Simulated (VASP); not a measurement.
# RaSe (F-43m) in VASP: further runs, part 2 of 2

VASP 6.6.1. The steps go on from the part before.

## Step 3: Single point, PBE (57.08 Å³/atom)

This run uses another cell than the first one, of 57.08 Å³/atom.

INCAR

```
PREC = Accurate
ENCUT = 520
EDIFF = 1E-6
ISMEAR = 0
SIGMA = 0.05
LREAL = False
LASPH = True
NELM = 100
ALGO = Normal
ISIF = 2
LWAVE = False
LCHARG = False
GGA = PE
NBANDS = 15
```

KPOINTS

```
regular mesh
0
Gamma
  8 8 8
```

POSCAR

```
RaSe
1.0
    0.0000000000      3.8503952158      3.8503952158
    3.8503952158      0.0000000000      3.8503952158
    3.8503952158      3.8503952158      0.0000000000
Ra Se
1 1
Direct
    0.0000000000      0.0000000000      0.0000000000
    0.2500000000      0.2500000000      0.2500000000
```

Potentials or basis: VASP PAW PBE potentials, release 64 (Ra_sv, Se).

On the command line:

```bash
$ cat potpaw_PBE.64/Ra_sv/POTCAR potpaw_PBE.64/Se/POTCAR > POTCAR
$ mpirun -np 1 vasp_std > vasp.out
```

OUTCAR:

```text
PREC = Accurate
   ENCUT = 520
   EDIFF = 1E-6
   ISMEAR = 0
   LREAL = False
   LASPH = True
   NELM = 100
   ISIF = 2
   GGA = PE

 ion  position               nearest neighbor table
   1  0.000  0.000  0.000-
   2  0.250  0.250  0.250-

  LATTYP: Found a face centered cubic cell.
 ALAT       =     7.7007904316

  Lattice vectors:

 A1 = (   0.0000000000,   3.8503952158,   3.8503952158)
 A2 = (   3.8503952158,   0.0000000000,   3.8503952158)
 A3 = (   3.8503952158,   3.8503952158,   0.0000000000)

Analysis of symmetry for initial positions (statically):
=====================================================================
 Subroutine PRICEL returns:
 Original cell was already a primitive cell.

 Routine SETGRP: Setting up the symmetry group for a
 face centered cubic supercell.

 Subroutine GETGRP returns: Found 24 space group operations
 (whereof 24 operations were pure point group operations)
 out of a pool of 48 trial point group operations.

The static configuration has the point symmetry T_d .

Analysis of symmetry for dynamics (positions and initial velocities):
=====================================================================
 Subroutine PRICEL returns:
 Original cell was already a primitive cell.

 Routine SETGRP: Setting up the symmetry group for a
 face centered cubic supercell.

 Subroutine GETGRP returns: Found 24 space group operations
 (whereof 24 operations were pure point group operations)
 out of a pool of 48 trial point group operations.

The dynamic configuration has the point symmetry T_d .

 Subroutine INISYM returns: Found 24 space group operations
 (whereof 24 operations are pure point group operations),
 and found     1 'primitive' translations

----------------------------------------------------------------------------------------

                                     Primitive cell
[... 113 lines left out ...]
  Fermi-wavevector in a.u.,A,eV,Ry     =   0.850354  1.606935  9.838388  0.723101
  Thomas-Fermi vector in A             =   1.966318
   LORBIT       =      0    0 simple, 1 ext, 2 COOP (PROOUT), +10 PAW based schemes
   GGA     = PE    functional components
   LHFCALC =     F    Hartree Fock is set to
   AEXX    =    0.0000 exact exchange contribution
   IVDW    =     0    specifies the selected vdW correction
   LEPSILON=     F    determine dielectric tensor
   LRPA    =     F    only Hartree local field effects (RPA)
 non-spin polarized calculation
 Gauss-broadening in eV      SIGMA  =   0.05
  energy-cutoff  :      520.00
  volume of cell :      114.17
 maximum number of plane-waves:      3119
   NGX = 21   NGY = 21   NGZ = 21

 number of electron      15.9999999 magnetization

 Free energy of the ion-electron system (eV)
  ---------------------------------------------------
  ext. energy  EPLUGINS =         0.00000000
  ---------------------------------------------------
  free energy    TOTEN  =        -8.19633277 eV

  energy without entropy =       -8.19633277  energy(sigma->0) =       -8.19633277

 E-fermi :   0.2562     XC(G=0):  -6.7284

 val. band max:       -0.0613112164   @ k =  -0.2500   0.5000   0.2500
 cond. band min:       1.8500874253   @ k =   0.0000   0.0000   0.0000
 fundamental gap:      1.9113986417
 Fermi energy:         0.2561891003

 k-point     1 :       0.0000    0.0000    0.0000
  band No.  band energies     occupation
      1     -28.7163      2.00000
      2     -10.4315      2.00000
      3     -10.4315      2.00000
      4     -10.4315      2.00000
      5     -10.3230      2.00000
      6      -0.5726      2.00000
      7      -0.5726      2.00000
      8      -0.5726      2.00000
      9       1.8501      0.00000
     10       4.8282      0.00000
     11       4.8282      0.00000
     12       6.2008      0.00000
     13       6.2008      0.00000
     14       6.2008      0.00000
[... 401 lines left out ...]
      2     -11.2173      2.00000
      3     -10.5126      2.00000
      4     -10.4737      2.00000
      5      -9.4300      2.00000
      6      -0.7438      2.00000
      7      -0.4110      2.00000
      8      -0.2375      2.00000
      9       3.5564      0.00000
     10       4.2654      0.00000
     11       4.9804      0.00000
     12       5.2177      0.00000
     13       6.2283      0.00000
     14       6.6654      0.00000
     15       7.4994      0.00000

 [... further k-points ...]
[... 5 lines left out ...]
  --------------------------------------------------------------------------------------
  -------------------------------------------------------------------------------------
  Total       -0.9119934     -0.9119934     -0.9119934      0.0000000     -0.0000000      0.0000000
  in kB      -12.7984193    -12.7984193    -12.7984193      0.0000000     -0.0000000      0.0000000
  external PRESSURE =     -12.7984193 kB  Pullay stress =       0.0000000 kB

 VOLUME and BASIS-vectors are now :
 -----------------------------------------------------------------------------
  energy-cutoff  :      520.00
  volume of cell :      114.17
      direct lattice vectors                 reciprocal lattice vectors
     0.000000000  3.850395216  3.850395216    -0.129856800  0.129856800  0.129856800
     3.850395216  0.000000000  3.850395216     0.129856800 -0.129856800  0.129856800
     3.850395216  3.850395216  0.000000000     0.129856800  0.129856800 -0.129856800

 POSITION                                       TOTAL-FORCE (eV/Angst)
 -----------------------------------------------------------------------------------
      0.00000      0.00000      0.00000        -0.000000      0.000000      0.000000
      1.92520      1.92520      1.92520         0.000000     -0.000000     -0.000000
 -----------------------------------------------------------------------------------
    total drift:                                0.000000      0.000000      0.000000

  FREE ENERGIE OF THE ION-ELECTRON SYSTEM (eV)
  ---------------------------------------------------
  free  energy   TOTEN  =        -8.1963327661 eV

  energy  without entropy=       -8.1963327661  energy(sigma->0) =       -8.19633277
```

OSZICAR:

```text
N       E                     dE             d eps       ncg     rms          rms(c)
DAV:   1     0.109440526036E+03    0.10944E+03   -0.55635E+03   870   0.846E+02
DAV:   2     0.344997574145E+01   -0.10599E+03   -0.98081E+02  1134   0.175E+02
DAV:   3    -0.873605984504E+01   -0.12186E+02   -0.12105E+02  1269   0.648E+01
DAV:   4    -0.906779758841E+01   -0.33174E+00   -0.33150E+00  1345   0.128E+01
DAV:   5    -0.907623119763E+01   -0.84336E-02   -0.84333E-02  1334   0.158E+00    0.824E+00
DAV:   6    -0.823310220911E+01    0.84313E+00   -0.11310E+00  1080   0.467E+00    0.488E+00
DAV:   7    -0.817100791621E+01    0.62094E-01   -0.49496E-01  1003   0.314E+00    0.367E+00
DAV:   8    -0.818065955615E+01   -0.96516E-02   -0.38837E-02  1282   0.115E+00    0.241E+00
DAV:   9    -0.819417490732E+01   -0.13515E-01   -0.21552E-02   898   0.858E-01    0.881E-01
DAV:  10    -0.819406815565E+01    0.10675E-03   -0.96979E-04  1171   0.190E-01    0.497E-01
DAV:  11    -0.819599290372E+01   -0.19247E-02   -0.17641E-03   898   0.192E-01    0.113E-01
DAV:  12    -0.819629326589E+01   -0.30036E-03   -0.37154E-04   919   0.843E-02    0.196E-01
DAV:  13    -0.819633965847E+01   -0.46393E-04   -0.15973E-04   919   0.759E-02    0.109E-01
DAV:  14    -0.819633401950E+01    0.56390E-05   -0.17535E-05  1236   0.274E-02    0.732E-02
DAV:  15    -0.819633260220E+01    0.14173E-05   -0.66835E-06   975   0.154E-02    0.839E-03
DAV:  16    -0.819633276612E+01   -0.16392E-06   -0.92648E-07   942   0.528E-03
   1 F= -.81963328E+01 E0= -.81963328E+01  d E =-.216026E-20
```

stdout:

```text
POSCAR found type information on POSCAR RaSe
 POSCAR found :  2 types and       2 ions
 scaLAPACK will be used
 LDA part: xc-table for (Slater+PW92), standard interpolation
 POSCAR, INCAR and KPOINTS ok, starting setup
 FFT: planning ... GRIDC
 FFT: planning ... GRID_SOFT
 FFT: planning ... GRID
 WAVECAR not read
 entering main loop
```

Run time: 68 s. Hardware: 1 thread of Intel Xeon Platinum 8259CL at 2.50GHz (Skylake/Cascade Lake), shared host; peak memory 0.28 GiB.

Results:

```yaml
Free_energy: -8.1963 eV
Pressure: -1.3 GPa
Band_gap_on_the_k_mesh: 1.91 eV (least direct gap 2.42 eV)
```

Caveat: spin-orbit coupling is left out, which moves the levels of the heavy elements. A k mesh can miss the band edges.
